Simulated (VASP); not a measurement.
# CuO (C2/c) in VASP: settings compared

The runs below take CuO through single point, with PBE-based screened hybrid with 5 % exact exchange, PBEsol+U, r2SCAN0.

Everything below comes from runs of VASP 6.6.1. Logs are shortened: lines on timing, memory, paths and dates and some standing lists are left out, and cuts for length are marked.

## 1. The cell of the first run

Symmetry: C2/c, No. 15, monoclinic system. The conventional cell has a = 4.684 Å, b = 3.423 Å, c = 5.129 Å, α = 90.00°, β = 99.54°, γ = 90.00°. Within 2.6 Å of Cu (site symmetry -1) lie 4 O at 1.95 to 1.96 Å. O (site symmetry 2) has 6 Cu at 1.95 to 2.78 Å and 6 O at 2.62 to 2.90 Å within 3.0 Å.

## 2. Single point, PBE-based screened hybrid with 5 % exact exchange

File POSCAR:

```
CuO
1.0
    2.3418500000     -1.7113000000      0.0000000000
    2.3418500000      1.7113000000      0.0000000000
   -0.8500274268      0.0000000000      5.0578693947
Cu O
2 2
Direct
    0.5000000000      0.0000000000      0.5000000000
    0.0000000000      0.5000000000      0.0000000000
    0.4184000000      0.5816000000      0.7500000000
    0.5816000000      0.4184000000      0.2500000000
```

File INCAR.step1:

```
SYSTEM = CuO
PREC = Accurate ; ENCUT = 520
EDIFF = 1E-5 ; ISMEAR = -1
SIGMA = 0.05 ; LREAL = .False.
LASPH = .True. ; NELM = 60
ALGO = Normal ; ISIF = 2
LWAVE = .True. ; NBANDS = 25
GGA = PE
```

File INCAR.step2:

```
SYSTEM = CuO
PREC = Accurate ; ENCUT = 520
EDIFF = 1E-7 ; ISMEAR = -1
SIGMA = 0.05 ; LREAL = .False.
LASPH = .True. ; NELM = 60
ALGO = Normal ; ISIF = 2
LWAVE = .False. ; LCHARG = .True.
GGA = PE ; LHFCALC = .True.
AEXX = 0.05 ; HFSCREEN = 0.2
PRECFOCK = Normal ; LELF = .True.
LVHAR = .True. ; NBANDS = 25
ISTART = 1
```

File KPOINTS:

```
Automatic mesh
0
Gamma
  5 5 3
  0 0 0
```

Potentials or basis: VASP PAW PBE potentials, release 64 (Cu, O).

Command:

```bash
$ cat potpaw_PBE.64/Cu/POTCAR potpaw_PBE.64/O/POTCAR > POTCAR
$ cp INCAR.step1 INCAR
$ mpirun -np 1 vasp_std > vasp.out
$ cp INCAR.step2 INCAR
$ mpirun -np 1 vasp_std > vasp.out
```

OUTCAR:

```text
SYSTEM = CuO
   PREC = Accurate
   ENCUT = 520
   EDIFF = 1E-7
   ISMEAR = -1
   LREAL = .False.
   LASPH = .True.
   NELM = 60
   ISIF = 2
   GGA = PE
   LHFCALC = .True.
   AEXX = 0.05
   HFSCREEN = 0.2
   PRECFOCK = Normal
   ISTART = 1

 ion  position               nearest neighbor table
   1  0.500  0.000  0.500-   3 1.95   4 1.95   4 1.96   3 1.96
   2  0.000  0.500  0.000-   4 1.95   3 1.95   4 1.96   3 1.96
   3  0.418  0.582  0.750-   2 1.95   1 1.95   2 1.96   1 1.96
   4  0.582  0.418  0.250-   1 1.95   2 1.95   2 1.96   1 1.96

  LATTYP: Found a base centered monoclinic cell.
 ALAT       =     4.6837000000
 B/A-ratio  =     0.7307470589
 C/A-ratio  =     1.0950317057
 COS(beta)  =    -0.1657361228

  Lattice vectors:

 A1 = (   2.3418500000,  -1.7113000000,   0.0000000000)
 A2 = (   2.3418500000,   1.7113000000,   0.0000000000)
 A3 = (  -0.8500274268,   0.0000000000,   5.0578693947)

Analysis of symmetry for initial positions (statically):
=====================================================================
 Subroutine PRICEL returns:
 Original cell was already a primitive cell.

 Routine SETGRP: Setting up the symmetry group for a
 base centered monoclinic supercell.

 Subroutine GETGRP returns: Found  4 space group operations
 (whereof  2 operations were pure point group operations)
 out of a pool of  4 trial point group operations.

The static configuration has the point symmetry S_2 .
 The point group associated with its full space group is C_2h.

Analysis of symmetry for dynamics (positions and initial velocities):
=====================================================================
 Subroutine PRICEL returns:
 Original cell was already a primitive cell.

 Routine SETGRP: Setting up the symmetry group for a
 base centered monoclinic supercell.

 Subroutine GETGRP returns: Found  4 space group operations
 (whereof  2 operations were pure point group operations)
 out of a pool of  4 trial point group operations.

The dynamic configuration has the point symmetry S_2 .
 The point group associated with its full space group is C_2h.

 Subroutine INISYM returns: Found  4 space group operations
 (whereof  2 operations are pure point group operations),
 and found     1 'primitive' translations

[... 100 lines left out ...]
   NSW    =      0    number of steps for IOM
   IBRION =     -1    ionic relax: 0-MD 1-quasi-New 2-CG
   NFREE  =      0    steps in history (QN), initial steepest desc. (CG)
   ISIF   =      2    stress and relaxation
   ISYM   =      3    0-nonsym 1-usesym 2-fastsym
   POTIM  = 0.5000    time-step for ionic-motion
   TEBEG  =    0.0;   TEEND  =   0.0 temperature during run
   PSTRESS=    0.0 pullay stress
   NELECT =      34.0000    total number of electrons
   NUPDOWN=      -1.0000    fix difference up-down
   EMIN   =  10.00;   EMAX   =-10.00  energy-range for DOS
   EFERMI =   0.00;   METHOD = LEGACY
   ISMEAR =    -1;   SIGMA  =   0.05  broadening in eV -4-tet -1-fermi 0-gaus
   EFERMI_NEDOS =   21; number of points for ismear=-14 and -15
   IALGO  =     38    algorithm
   IMIX   =      1    mixing-type and parameters
     AMIX     =   0.40;   BMIX     =  1.00
     AMIX_MAG =   1.60;   BMIX_MAG =  1.00
  volume/ion in A,a.u.               =      10.13        68.39
  Fermi-wavevector in a.u.,A,eV,Ry     =   1.543856  2.917465 32.429379  2.383492
  Thomas-Fermi vector in A             =   2.649460
   LORBIT       =      0    0 simple, 1 ext, 2 COOP (PROOUT), +10 PAW based schemes
   GGA     = PE    functional components
   LHFCALC =     T    Hartree Fock is set to
   PRECFOCK=normal    Normal, Fast or Accurate (Low or Medium for compatibility)
   ENCUT4O =  -1.0   cutoff for four orbital integrals eV
   NKREDX  =     1    reduce k-point grid by
   NKREDY  =     1    reduce k-point grid by
   NKREDZ  =     1    reduce k-point grid by
   AEXX    =    0.0500 exact exchange contribution
   HFSCREEN=    0.2000 screening length (either q_TF or 0.3 A-1)
   HFSCREENC=   0.2000 screening length for correlation (either q_TF or 0.3 A-1)
   ENCUTFOCK=  -1.0 apply spherical cutoff to Coloumb kernel
   IVDW    =     0    specifies the selected vdW correction
   LEPSILON=     F    determine dielectric tensor
   LRPA    =     F    only Hartree local field effects (RPA)
 non-spin polarized calculation
  energy-cutoff  :      520.00
  volume of cell :       40.54
 maximum number of plane-waves:      1129
 NGX is ok and might be reduce to    24

 number of electron      34.0000001 magnetization

 Free energy of the ion-electron system (eV)
  ---------------------------------------------------
  ext. energy  EPLUGINS =         0.00000000
  ---------------------------------------------------
  free energy    TOTEN  =       -20.16788802 eV

  energy without entropy =      -20.14621769  energy(sigma->0) =      -20.15705285

 E-fermi :   5.6101     XC(G=0): -11.4692

 val. band max:        5.6010017245   @ k =   0.4000  -0.0000   0.0000
 cond. band min:       5.6560284654   @ k =   0.2000   0.2000   0.3333
 fundamental gap:      0.0550267409
 Fermi energy:         5.6100836558

 k-point     1 :       0.0000    0.0000    0.0000
  band No.  band energies     occupation
      1     -14.7786      2.00000
      2     -13.4400      2.00000
      3      -2.7681      2.00000
      4      -0.1507      2.00000
      5       0.2358      2.00000
      6       2.0268      2.00000
[... 661 lines left out ...]
     24      20.0007      0.00000
     25      21.8392      0.00000

------------------------ aborting loop because EDIFF is reached ----------------------------------------

  FORCE on cell =-STRESS in cart. coord.  units (eV):
  Direction    XX          YY          ZZ          XY          YZ          ZX
  --------------------------------------------------------------------------------------
  -------------------------------------------------------------------------------------
  Total        1.2181038      1.4989243      1.2087539      0.0000000      0.0000000     -0.3237074
  in kB       48.1406622     59.2389624     47.7711448      0.0000000      0.0000000    -12.7932354
  external PRESSURE =      51.7169231 kB  Pullay stress =       0.0000000 kB

 VOLUME and BASIS-vectors are now :
 -----------------------------------------------------------------------------
  energy-cutoff  :      520.00
  volume of cell :       40.54
      direct lattice vectors                 reciprocal lattice vectors
     2.341850000 -1.711300000  0.000000000     0.213506416 -0.292175539  0.035881968
     2.341850000  1.711300000  0.000000000     0.213506416  0.292175539  0.035881968
    -0.850027427  0.000000000  5.057869395     0.000000000  0.000000000  0.197711709

 POSITION                                       TOTAL-FORCE (eV/Angst)
 -----------------------------------------------------------------------------------
      0.74591     -0.85565      2.52893         0.000000     -0.000000      0.000000
      1.17092      0.85565      0.00000         0.000000     -0.000000      0.000000
      1.70433      0.27928      3.79340        -0.000000     -0.218407      0.000000
      2.12934     -0.27928      1.26447        -0.000000      0.218407      0.000000
 -----------------------------------------------------------------------------------
    total drift:                               -0.000000      0.000003      0.000000

  FREE ENERGIE OF THE ION-ELECTRON SYSTEM (eV)
  ---------------------------------------------------
  free  energy   TOTEN  =       -20.1678880161 eV

  energy  without entropy=      -20.1462176873  energy(sigma->0) =      -20.15705285
```

OUTCAR.step1:

```text
SYSTEM = CuO
   PREC = Accurate
   ENCUT = 520
   EDIFF = 1E-5
   ISMEAR = -1
   LREAL = .False.
   LASPH = .True.
[... 902 lines left out ...]
      1.17092      0.85565      0.00000         0.000000      0.000000      0.000000
      1.70433      0.27928      3.79340        -0.000000     -0.205919      0.000000
      2.12934     -0.27928      1.26447         0.000000      0.205919      0.000000
 -----------------------------------------------------------------------------------
    total drift:                                0.000000     -0.000000     -0.000000

  FREE ENERGIE OF THE ION-ELECTRON SYSTEM (eV)
  ---------------------------------------------------
  free  energy   TOTEN  =       -19.5287641854 eV

  energy  without entropy=      -19.5045705881  energy(sigma->0) =      -19.51666739
```

Run time: 2.2 h. Hardware: 1 thread of Oxide Virtual Turin-like, shared host; peak memory 0.25 GiB.

Results:

```yaml
Free_energy: -20.1679 eV
Pressure: 5.2 GPa
Largest_force: 0.218 eV/Å
Band_gap_on_the_k_mesh: zero (bands 17 and 18 overlap by 0.29 eV)
```

Forces in eV/Å, atoms in the order of the input:
```
Cu   0.000  0.000  0.000
Cu   0.000  0.000  0.000
O    0.000 -0.218  0.000
O    0.000  0.218  0.000
```

Caveat: the k points lie up to 0.46 Å⁻¹ apart; the PAW data sets were made with another functional, which shifts forces and pressure a little.

## 3. Single point, PBEsol+U

File INCAR:

```
ALGO = Normal ; EDIFF = 1E-6
ENCUT = 520 ; GGA = PS
ISIF = 2 ; ISMEAR = -1
LASPH = T ; LCHARG = F
LDAU = T ; LDAUJ = 0 0
LDAUL = 2 -1 ; LDAUPRINT = 1
LDAUTYPE = 2 ; LDAUU = 6 0
LMAXMIX = 4 ; LREAL = F
LWAVE = F ; NBANDS = 25
NELM = 150 ; PREC = Accurate
SIGMA = 0.05
```

File KPOINTS:

```
k-points
0
Gamma
  10 10 5
```

POSCAR is that of step 2.

Potentials or basis: VASP PAW PBE potentials, release 64 (Cu, O).

Command:

```bash
$ cat potpaw_PBE.64/Cu/POTCAR potpaw_PBE.64/O/POTCAR > POTCAR
$ mpirun -np 1 vasp_std > vasp.out
```

Wall time 2.2 min (1 thread of Oxide Virtual Turin-like, shared host); peak memory 0.21 GiB.

Results (log left out):

- Free energy: -17.4555 eV
- Pressure: -6.8 GPa
- Largest force: 0.284 eV/Å
- Band gap on the k mesh: zero (bands 17 and 18 overlap by 0.66 eV)

Forces in eV/Å, atoms in the order of the input:
```
Cu   0.000  0.000  0.000
Cu   0.000  0.000  0.000
O    0.000 -0.284  0.000
O    0.000  0.284  0.000
```

Stress tensor (GPa, compression positive):
```
-6.98  0.00  0.26
 0.00 -4.33  0.00
 0.26  0.00 -9.05
```

Levels at points of the mesh, in eV from the Fermi level:
```csv
k point,band 15,band 16,band 17,band 18,band 19,band 20
"(0.00, 0.00, 0.00)",-2.61,-2.23,0.25,0.99,1.98,6.56
"(0.50, 0.00, 0.00)",-2.24,-1.80,0.08,0.34,5.43,6.88
"(0.50, 0.50, 0.00)",-2.11,-2.07,-1.01,1.15,3.94,7.60
```

Eigenvalues of the final occupation matrices:
```csv
site,spin,trace,eigenvalues
site 1 d,1,4.67,0.80 0.95 0.97 0.97 0.98
site 1 d,2,4.67,0.80 0.95 0.97 0.97 0.98
site 2 d,1,4.67,0.80 0.95 0.97 0.97 0.98
site 2 d,2,4.67,0.80 0.95 0.97 0.97 0.98
```

Caveat: the cell stands under tension; the PAW data sets were made with another functional, which shifts forces and pressure a little; U without spin polarisation on a metal has little footing.

[end of part 1 of 2]

The gap in the log of VASP goes by the Fermi energy; the results here count the filled bands.